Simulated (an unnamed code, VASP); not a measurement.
One calculation of SiSn2, two programs

The input INCAR:

```
SYSTEM = SiSn2
ALGO = Normal
EDIFF = 1E-6
EDIFFG = -0.04
ENCUT = 600
GGA = PE
IBRION = 2
ISIF = 3
ISMEAR = 0
LASPH = .True.
LCHARG = .False.
LREAL = .False.
LWAVE = .False.
NELM = 60
NSW = 90
PREC = Accurate
SIGMA = 0.1
```

KPOINTS

```
k-points
0
Gamma
  6 6 2
  0 0 0
```

File POSCAR:

```
SiSn2
1.0
    4.0667785000      0.0000000000      0.0000000000
   -2.0333892500      3.5219334900      0.0000000000
    0.0000000000      0.0000000000      9.9615322100
Si Sn
2 4
Direct
    0.0000000000      0.0000000000      0.3750000000
    0.0000000000      0.0000000000      0.6250000000
    0.3333333300      0.6666666700      0.0416666700
    0.6666666700      0.3333333300      0.7083333300
    0.3333333300      0.6666666700      0.2916666700
    0.6666666700      0.3333333300      0.9583333300
```

Input for the unnamed code:

```yaml
crystal:
  lattice:
    - [4.0667785, 0.0, 0.0]
    - [-2.03338925, 3.52193349, 0.0]
    - [0.0, 0.0, 9.96153221]
  atoms:
    - { symbol: Si, position: [0.0, 0.0, 0.375] }
    - { symbol: Si, position: [0.0, 0.0, 0.625] }
    - { symbol: Sn, position: [0.33333333, 0.66666667, 0.04166667] }
    - { symbol: Sn, position: [0.66666667, 0.33333333, 0.70833333] }
    - { symbol: Sn, position: [0.33333333, 0.66666667, 0.29166667] }
    - { symbol: Sn, position: [0.66666667, 0.33333333, 0.95833333] }
basis:
  ecutwfc: 420
kpoints:
  mp_grid: { grid: [6, 6, 2] }
hamiltonian:
  xc: pbe
scf:
  occupations: { method: gaussian, width: 0.1 }
  lower_state_search: "off"
output:
  forces: true
  stress: true
  eigenvalues: true
relax:
  adjacent_minimum: "off"
  f_tol: 0.04
  max_steps: 70
  cell: { stress_tol: 0.4 }
```

Alike in both runs: task relaxation of cell and atoms; functional PBE; k mesh 6 × 6 × 2; occupations gaussian, width 0.1 eV; no spin polarisation.

```csv
,VASP,unnamed code
version,VASP 6.6.1,unnamed code
potentials or method,"VASP PAW PBE potentials, release 64 (Si, Sn_d), cutoff 600 eV","scalar-relativistic, plane waves, PAW"
valence electrons in the cell,64,64
```

|  | VASP | unnamed code | unnamed code less VASP |
| --- | --- | --- | --- |
| gap on the k mesh at the Fermi level, each at its own relaxed structure (eV) | none | none | - |
| relaxed volume (Å³/atom) | 30.74 | 30.71 | -0.029 |
| relaxed length of the cell vector where the two differ most in proportion (Å) | 10.848 | 10.820 | -0.0280 |

A gap of «none» marks a metal or a gap that the smearing closes.

Noted on VASP's run: the volume moved by over 15 %.

Time and hardware:

- unnamed code: 36 s of wall time on 1 thread of an Intel Xeon at 2.7 GHz, started by `dft run input.yaml --threads 1 --pin off --max-ram 2560MiB --backend cpu --events-out ev --progress --plain --runs-dir out`.

Each run was timed once on a host shared with other jobs, which can slow it. The unnamed code's time covers its whole relaxation, of 6 steps. The unnamed code was a development build. These times show the scale of the cost.
